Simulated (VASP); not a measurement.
Set up this calculation in VASP 6.6.1, as the native input.

```
Task                    : single point
Functional              : PBE
Potentials or basis     : VASP PAW PBE potentials, release 64 (Mn_pv, As)
Cutoff                  : 400 eV
k mesh                  : 7 × 7 × 7
Occupations             : fermi-dirac, width 0.031 eV
Spin                    : collinear spin, ferromagnetic start
Starting moments        : [4.0, 0.0] μB
Hubbard terms           : Mn d U = 5.99 eV
Dipole correction       : no
k mesh for the DOS      : 11 × 11 × 11
Occupations for the DOS : tetrahedron
Further INCAR settings  : ALGO = Normal; EDIFF = 1e-06
```

MnAs:

```
CELL_PARAMETERS angstrom
0.00000 2.83659 2.83659
2.83659 0.00000 2.83659
2.83659 2.83659 0.00000
ATOMIC_POSITIONS crystal
Mn 0.00000 0.00000 0.00000
As 0.25000 0.25000 0.25000
```

These files were run (other wordings do the same):

POSCAR

```
MnAs
1.0
    0.0000000000      2.8365905500      2.8365905500
    2.8365905500      0.0000000000      2.8365905500
    2.8365905500      2.8365905500      0.0000000000
Mn As
1 1
Direct
    0.0000000000      0.0000000000      0.0000000000
    0.2500000000      0.2500000000      0.2500000000
```

INCAR.step1

```
SYSTEM = MnAs
PREC     = Accurate       ! precision mode
ENCUT    = 400            ! plane-wave cutoff, eV
EDIFF    = 1E-6           ! SCF threshold, eV
ISMEAR   = -1             ! smearing method
SIGMA    = 0.031          ! smearing width, eV
LREAL    = .False.        ! projectors in reciprocal space
LASPH    = .True.         ! aspherical terms in the spheres
NELM     = 200            ! most SCF steps
ALGO     = Normal         ! electronic algorithm
ISIF     = 2              ! what is computed and relaxed
LWAVE    = .False.        ! write WAVECAR
LCHARG   = .True.         ! write CHGCAR
ISPIN    = 2              ! spin polarisation
MAGMOM   = 4 0            ! initial moments
LMAXMIX  = 4              ! l up to which the mixer works
LDAU     = .True.         ! DFT+U
LDAUTYPE = 2            
LDAUL    = 2 -1           ! shell
LDAUU    = 5.99 0         ! U, eV
LDAUJ    = 0 0          
LDAUPRINT= 1            
GGA      = PE             ! functional
NBANDS   = 20             ! bands
GGA_COMPAT= .False.      
NEDOS    = 2001           ! points of the DOS
LORBIT   = 11             ! projections on sites
```

KPOINTS.step1

```
Automatic mesh
0
Gamma
  7 7 7
  0 0 0
```

INCAR.step2

```
SYSTEM = MnAs
PREC     = Accurate       ! precision mode
ENCUT    = 400            ! plane-wave cutoff, eV
EDIFF    = 1E-6           ! SCF threshold, eV
ISMEAR   = -5             ! smearing method
SIGMA    = 0.031          ! smearing width, eV
LREAL    = .False.        ! projectors in reciprocal space
LASPH    = .True.         ! aspherical terms in the spheres
NELM     = 200            ! most SCF steps
ALGO     = Normal         ! electronic algorithm
ISIF     = 2              ! what is computed and relaxed
LWAVE    = .False.        ! write WAVECAR
LCHARG   = .False.        ! write CHGCAR
ISPIN    = 2              ! spin polarisation
MAGMOM   = 4 0            ! initial moments
LORBIT   = 11             ! projections on sites
LMAXMIX  = 4              ! l up to which the mixer works
LDAU     = .True.         ! DFT+U
LDAUTYPE = 2            
LDAUL    = 2 -1           ! shell
LDAUU    = 5.99 0         ! U, eV
LDAUJ    = 0 0          
LDAUPRINT= 1            
GGA      = PE             ! functional
NEDOS    = 1001           ! points of the DOS
ICHARG   = 11             ! starting density
GGA_COMPAT= .False.
```

KPOINTS.step2

```
Automatic mesh
0
Gamma
  11 11 11
  0 0 0
```

Potentials or basis: VASP PAW PBE potentials, release 64 (Mn_pv, As).

The run is started by

```sh
$ cat potpaw_PBE.64/Mn_pv/POTCAR potpaw_PBE.64/As/POTCAR > POTCAR
$ cp INCAR.step1 INCAR
$ cp KPOINTS.step1 KPOINTS
$ mpirun -np 1 vasp_std > vasp.out
$ cp INCAR.step2 INCAR
$ cp KPOINTS.step2 KPOINTS
$ mpirun -np 1 vasp_std > vasp.out
```

Results of the run:

| Property | Result |
| --- | --- |
| Net moment | 4.00 μB per cell |
| Site moments | Mn +4.39; As -0.38 μB |
| Valence electrons inside the program's atomic spheres | Mn 11.46; As 2.88 |

Caveat: a cell with one magnetic atom can't hold antiferromagnetic order, which such compounds often take; the U is typed as a test and isn't derived for this compound.

Run time: 28 s on 1 thread of Intel Xeon 8481C (shared host), peak memory 0.19 GiB.
